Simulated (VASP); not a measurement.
# CoSi2 (Fm-3m) in VASP: further runs

The runs below take CoSi2 through electric field gradients, with PBEsol.

Program: VASP 6.6.1. These are calculated values, not measurements. Logs are shortened: lines on timing, memory, paths and dates and some standing lists are left out, and cuts for length are marked.

### Step 1. The cell of the first run

Symmetry: Fm-3m, No. 225, cubic system. The conventional cell has a = 5.292 Å, b = 5.292 Å, c = 5.292 Å, α = 90.00°, β = 90.00°, γ = 90.00°. Co (site symmetry m-3m) has 8 Si at 2.29 Å within 3.0 Å. Si (site symmetry -43m) has 4 Co at 2.29 Å and 6 Si at 2.65 Å within 3.0 Å.

### Step 2. Electric field gradients, PBEsol, collinear spin, ferromagnetic start (12.35 Å³/atom)

Contents of INCAR:

```
PREC = Accurate
ENCUT = 520
EDIFF = 1E-8
ISMEAR = -1
SIGMA = 0.05
LREAL = False
LASPH = True
NELM = 150
ALGO = Normal
ISIF = 2
LWAVE = False
LCHARG = False
ISPIN = 2
MAGMOM = 2 0 0
LORBIT = 11
LMAXMIX = 4
GGA = PS
LEFG = True
NBANDS = 20
```

Contents of KPOINTS:

```
regular mesh
0
Gamma
  11 11 11
```

Contents of POSCAR:

```
CoSi2
1.0
    0.0000000000      2.6462455558      2.6462455558
    2.6462455558      0.0000000000      2.6462455558
    2.6462455558      2.6462455558      0.0000000000
Co Si
1 2
Direct
    0.0000000000      0.0000000000      0.0000000000
    0.2500000000      0.2500000000      0.2500000000
    0.7500000000      0.7500000000      0.7500000000
```

Potentials or basis: VASP PAW PBE potentials, release 64 (Co, Si).

Run with:

```console
$ cat potpaw_PBE.64/Co/POTCAR potpaw_PBE.64/Si/POTCAR > POTCAR
$ mpirun -np 1 vasp_std > vasp.out
```

OUTCAR:

```text
PREC = Accurate
   ENCUT = 520
   EDIFF = 1E-8
   ISMEAR = -1
   LREAL = False
   LASPH = True
   NELM = 150
   ISIF = 2
   ISPIN = 2
   LORBIT = 11
   GGA = PS

 ion  position               nearest neighbor table
   1  0.000  0.000  0.000-   3 2.29   3 2.29   3 2.29   2 2.29   3 2.29   2 2.29   2 2.29   2 2.29

   2  0.250  0.250  0.250-   1 2.29   1 2.29   1 2.29   1 2.29   3 2.65   3 2.65   3 2.65   3 2.65
                             3 2.65   3 2.65
   3  0.750  0.750  0.750-   1 2.29   1 2.29   1 2.29   1 2.29   2 2.65   2 2.65   2 2.65   2 2.65
                             2 2.65   2 2.65

  LATTYP: Found a face centered cubic cell.
 ALAT       =     5.2924911116

  Lattice vectors:

 A1 = (   0.0000000000,   2.6462455558,   2.6462455558)
 A2 = (   2.6462455558,   0.0000000000,   2.6462455558)
 A3 = (   2.6462455558,   2.6462455558,   0.0000000000)

Analysis of symmetry for initial positions (statically):
=====================================================================
 Subroutine PRICEL returns:
 Original cell was already a primitive cell.

 Routine SETGRP: Setting up the symmetry group for a
 face centered cubic supercell.

 Subroutine GETGRP returns: Found 48 space group operations
 (whereof 48 operations were pure point group operations)
 out of a pool of 48 trial point group operations.

The static configuration has the point symmetry O_h .

Analysis of symmetry for dynamics (positions and initial velocities):
=====================================================================
 Subroutine PRICEL returns:
 Original cell was already a primitive cell.

 Routine SETGRP: Setting up the symmetry group for a
 face centered cubic supercell.

 Subroutine GETGRP returns: Found 48 space group operations
 (whereof 48 operations were pure point group operations)
 out of a pool of 48 trial point group operations.

The dynamic configuration has the point symmetry O_h .

Analysis of structural, dynamic, and magnetic symmetry:
=====================================================================
 Subroutine PRICEL returns:
 Original cell was already a primitive cell.

 Routine SETGRP: Setting up the symmetry group for a
 face centered cubic supercell.

 Subroutine GETGRP returns: Found 48 space group operations
 (whereof 48 operations were pure point group operations)
 out of a pool of 48 trial point group operations.

The overall configuration has the point symmetry O_h .

 Subroutine INISYM returns: Found 48 space group operations
 (whereof 48 operations are pure point group operations),
 and found     1 'primitive' translations

----------------------------------------------------------------------------------------

                                     Primitive cell

  volume of cell :      37.0613

  direct lattice vectors                    reciprocal lattice vectors
     0.000000000  2.646245556  2.646245556    -0.188946940  0.188946940  0.188946940
     2.646245556  0.000000000  2.646245556     0.188946940 -0.188946940  0.188946940
     2.646245556  2.646245556  0.000000000     0.188946940  0.188946940 -0.188946940

  length of vectors
     3.742356354  3.742356354  3.742356354     0.327265700  0.327265700  0.327265700

  position of ions in fractional coordinates (direct lattice)
     0.000000000  0.000000000  0.000000000
     0.250000000  0.250000000  0.250000000
     0.750000000  0.750000000  0.750000000

  ion indices of the primitive-cell ions
   primitive index   ion index
                 1           1
                 2           2
                 3           3

----------------------------------------------------------------------------------------

 KPOINTS: regular mesh

Automatic generation of k-mesh.
 Grid dimensions read from file:
 generate k-points for:   11   11   11

 Generating k-lattice:

  Cartesian coordinates                     Fractional coordinates (reciprocal lattice)
    -0.017176995  0.017176995  0.017176995     0.090909091  0.000000000  0.000000000
     0.017176995 -0.017176995  0.017176995     0.000000000  0.090909091  0.000000000
     0.017176995  0.017176995 -0.017176995     0.000000000  0.000000000  0.090909091

  Length of vectors
     0.029751427  0.029751427  0.029751427

  Shift w.r.t. Gamma in fractional coordinates (k-lattice)
     0.000000000  0.000000000  0.000000000

 Subroutine IBZKPT returns following result:
 ===========================================

 Found     56 irreducible k-points:

 Following reciprocal coordinates:
            Coordinates               Weight
  0.000000  0.000000  0.000000      1.000000
  0.090909  0.000000  0.000000      8.000000
  0.181818  0.000000  0.000000      8.000000
  0.272727  0.000000  0.000000      8.000000
  0.363636  0.000000  0.000000      8.000000
  0.454545  0.000000  0.000000      8.000000
[... 16 lines left out ...]
 -0.272727  0.181818  0.000000     24.000000
 -0.181818  0.181818  0.000000     12.000000
 [... further k-points ...]
   k-points           NKPTS =     56   k-points in BZ     NKDIM =     56   number of bands    NBANDS=     20
   number of dos      NEDOS =    301   number of ions     NIONS =      3
   total plane-waves  NPLWV =  21952
   dimension x,y,z NGX =    28 NGY =   28 NGZ =   28
   dimension x,y,z NGXF=    56 NGYF=   56 NGZF=   56
   ions per type =               1   2
   NGX,Y,Z   is equivalent  to a cutoff of  12.44, 12.44, 12.44 a.u.
   NGXF,Y,Z  is equivalent  to a cutoff of  24.88, 24.88, 24.88 a.u.
 SYSTEM =  unknown system
   PREC   = accura    normal or accurate (medium, high low for compatibility)
   ISTART =      0    job   : 0-new  1-cont  2-samecut
   ICHARG =      2    charge: 1-file 2-atom 10-const
   ISPIN  =      2    spin polarized calculation?
   LNONCOLLINEAR =      F non collinear calculations
   LSORBIT =      F    spin-orbit coupling
   LASPH  =      T    aspherical Exc in radial PAW
   ENCUT  =  520.0 eV  38.22 Ry    6.18 a.u.   6.96  6.96  6.96*2*pi/ulx,y,z
   NELM   =    150;   NELMIN=  2; NELMDL= -5     # of ELM steps
   EDIFF  = 0.1E-07   stopping-criterion for ELM
   LREAL  =      F    real-space projection
   EDIFFG = 0.1E-06   stopping-criterion for IOM
   NSW    =      0    number of steps for IOM
   IBRION =     -1    ionic relax: 0-MD 1-quasi-New 2-CG
   NFREE  =      0    steps in history (QN), initial steepest desc. (CG)
   ISIF   =      2    stress and relaxation
   ISYM   =      2    0-nonsym 1-usesym 2-fastsym
   POTIM  = 0.5000    time-step for ionic-motion
   TEBEG  =    0.0;   TEEND  =   0.0 temperature during run
   PSTRESS=    0.0 pullay stress
   NELECT =      17.0000    total number of electrons
   NUPDOWN=      -1.0000    fix difference up-down
   EMIN   =  10.00;   EMAX   =-10.00  energy-range for DOS
   EFERMI =   0.00;   METHOD = LEGACY
   ISMEAR =    -1;   SIGMA  =   0.05  broadening in eV -4-tet -1-fermi 0-gaus
   EFERMI_NEDOS =   21; number of points for ismear=-14 and -15
   IALGO  =     38    algorithm
   IMIX   =      4    mixing-type and parameters
     AMIX     =   0.40;   BMIX     =  1.00
     AMIX_MAG =   1.60;   BMIX_MAG =  1.00
  volume/ion in A,a.u.               =      12.35        83.37
  Fermi-wavevector in a.u.,A,eV,Ry     =   1.262557  2.385887 21.688370  1.594050
  Thomas-Fermi vector in A             =   2.395959
   LORBIT       =     11    0 simple, 1 ext, 2 COOP (PROOUT), +10 PAW based schemes
   GGA     = PS    functional components
   LHFCALC =     F    Hartree Fock is set to
   AEXX    =    0.0000 exact exchange contribution
   IVDW    =     0    specifies the selected vdW correction
   LEPSILON=     F    determine dielectric tensor
   LRPA    =     F    only Hartree local field effects (RPA)
 spin polarized calculation
  energy-cutoff  :      520.00
  volume of cell :       37.06
 maximum number of plane-waves:      1010
   NGX = 13   NGY = 13   NGZ = 13

 number of electron      17.0000007 magnetization       0.0000044

 number of electron      17.0000007 magnetization      -0.0000027

 Free energy of the ion-electron system (eV)
  ---------------------------------------------------
  ext. energy  EPLUGINS =         0.00000000
  ---------------------------------------------------
  free energy    TOTEN  =       -20.98446970 eV

  energy without entropy =      -20.97700828  energy(sigma->0) =      -20.98073899

 E-fermi :  10.4847     XC(G=0): -12.0202

 val. band max:       10.4695221694   @ k =  -0.2727   0.2727   0.0000
 cond. band min:      10.5105113218   @ k =   0.3636   0.1818   0.0000
 fundamental gap:      0.0409891524
 Fermi energy:        10.4846869979

 spin component 1

 k-point     1 :       0.0000    0.0000    0.0000
  band No.  band energies     occupation
      1      -2.9136      1.00000
      2       6.2408      1.00000
      3       6.2408      1.00000
      4       6.2408      1.00000
      5       8.4584      1.00000
      6       8.4584      1.00000
[... 12 lines left out ...]
     19      20.9799      0.00000
     20      26.0825      0.00000
[... 507 lines left out ...]
 k-point    24 :      -0.1818    0.1818    0.0000
  band No.  band energies     occupation
      1      -1.5605      1.00000
      2       4.2191      1.00000
      3       5.8800      1.00000
      4       6.8948      1.00000
      5       7.8234      1.00000
      6       8.5945      1.00000
[... 12 lines left out ...]
     19      24.9356      0.00000
     20      26.7671      0.00000

 [... further k-points ...]

 spin component 2

 k-point     1 :       0.0000    0.0000    0.0000
  band No.  band energies     occupation
      1      -2.9136      1.00000
      2       6.2408      1.00000
      3       6.2408      1.00000
      4       6.2408      1.00000
      5       8.4584      1.00000
      6       8.4584      1.00000
[... 12 lines left out ...]
     19      20.9799      0.00000
     20      26.0825      0.00000
[... 507 lines left out ...]
 k-point    24 :      -0.1818    0.1818    0.0000
  band No.  band energies     occupation
      1      -1.5605      1.00000
      2       4.2191      1.00000
      3       5.8800      1.00000
      4       6.8948      1.00000
      5       7.8234      1.00000
      6       8.5945      1.00000
[... 12 lines left out ...]
     19      24.9356      0.00000
     20      26.7671      0.00000

 [... further k-points ...]
[... 5 lines left out ...]
  --------------------------------------------------------------------------------------
  -------------------------------------------------------------------------------------
  Total        0.5354210      0.5354210      0.5354210      0.0000000      0.0000000     -0.0000000
  in kB       23.1465140     23.1465140     23.1465140      0.0000000      0.0000000     -0.0000000
  external PRESSURE =      23.1465140 kB  Pullay stress =       0.0000000 kB

 VOLUME and BASIS-vectors are now :
 -----------------------------------------------------------------------------
  energy-cutoff  :      520.00
  volume of cell :       37.06
      direct lattice vectors                 reciprocal lattice vectors
     0.000000000  2.646245556  2.646245556    -0.188946940  0.188946940  0.188946940
     2.646245556  0.000000000  2.646245556     0.188946940 -0.188946940  0.188946940
     2.646245556  2.646245556  0.000000000     0.188946940  0.188946940 -0.188946940

 POSITION                                       TOTAL-FORCE (eV/Angst)
 -----------------------------------------------------------------------------------
      0.00000      0.00000      0.00000         0.000000     -0.000000     -0.000000
      1.32312      1.32312      1.32312         0.000000      0.000000      0.000000
      3.96937      3.96937      3.96937        -0.000000     -0.000000     -0.000000
 -----------------------------------------------------------------------------------
    total drift:                               -0.000000     -0.000000      0.000000

  FREE ENERGIE OF THE ION-ELECTRON SYSTEM (eV)
  ---------------------------------------------------
  free  energy   TOTEN  =       -20.9844697035 eV

  energy  without entropy=      -20.9770082774  energy(sigma->0) =      -20.98073899

 Electric field gradients (V/A^2)
---------------------------------------------------------------------
 ion       V_xx      V_yy      V_zz      V_xy      V_xz      V_yz
---------------------------------------------------------------------
   1       0.000     0.000     0.000    -0.002    -0.002    -0.002
   2      -0.000    -0.000    -0.000    -0.000    -0.000    -0.000
   3      -0.000    -0.000    -0.000    -0.000    -0.000    -0.000
---------------------------------------------------------------------

 Electric field gradients after diagonalization (V/A^2)
 (convention: |V_zz| > |V_xx| > |V_yy|)
----------------------------------------------------------------------
 ion       V_xx      V_yy      V_zz     asymmetry (V_yy - V_xx)/ V_zz
----------------------------------------------------------------------
   1       0.002     0.002    -0.004       0.000
   2       0.000     0.000    -0.000       0.000
   3       0.000     0.000    -0.000       0.000
----------------------------------------------------------------------

           NMR quadrupolar parameters

 Cq : quadrupolar parameter    Cq=e*Q*V_zz/h
 eta: asymmetry parameters     (V_yy - V_xx)/ V_zz
 Q  : nuclear electric quadrupole moment in mb (millibarn)
----------------------------------------------------------------------
 ion       Cq(MHz)       eta       Q (mb)
----------------------------------------------------------------------
   1      -0.000       0.000       1.000
   2      -0.000       0.000       1.000
   3      -0.000       0.000       1.000
----------------------------------------------------------------------

 total charge

# of ion       s       p       d       tot
------------------------------------------
    1        0.562   0.766   7.640   8.967
    2        0.716   0.895   0.000   1.611
    3        0.716   0.895   0.000   1.611
--------------------------------------------------
tot          1.994   2.556   7.640  12.190

 magnetization (x)

# of ion       s       p       d       tot
------------------------------------------
    1       -0.000  -0.000  -0.000  -0.000
    2       -0.000  -0.000   0.000  -0.000
    3       -0.000  -0.000   0.000  -0.000
--------------------------------------------------
tot         -0.000  -0.000  -0.000  -0.000
```

Run time: 64 s. Hardware: 1 thread of AMD EPYC 9R45 (Zen 5), shared host; peak memory 0.18 GiB.

What came out:

| Quantity | Value |
| --- | --- |
| Free energy | -20.9845 eV |
| Pressure | 2.3 GPa |
| Net moment | 0.00 μB per cell |
| Largest electric field gradient by atom | under 0.05 V/Å² on every atom |
| Valence electrons inside the program's atomic spheres | Co 8.97; Si 1.61 |

Caveat: the moments typed at the start vanished in this run; the PAW data sets were made with another functional, which shifts forces and pressure a little.

[end of part 1 of 2]
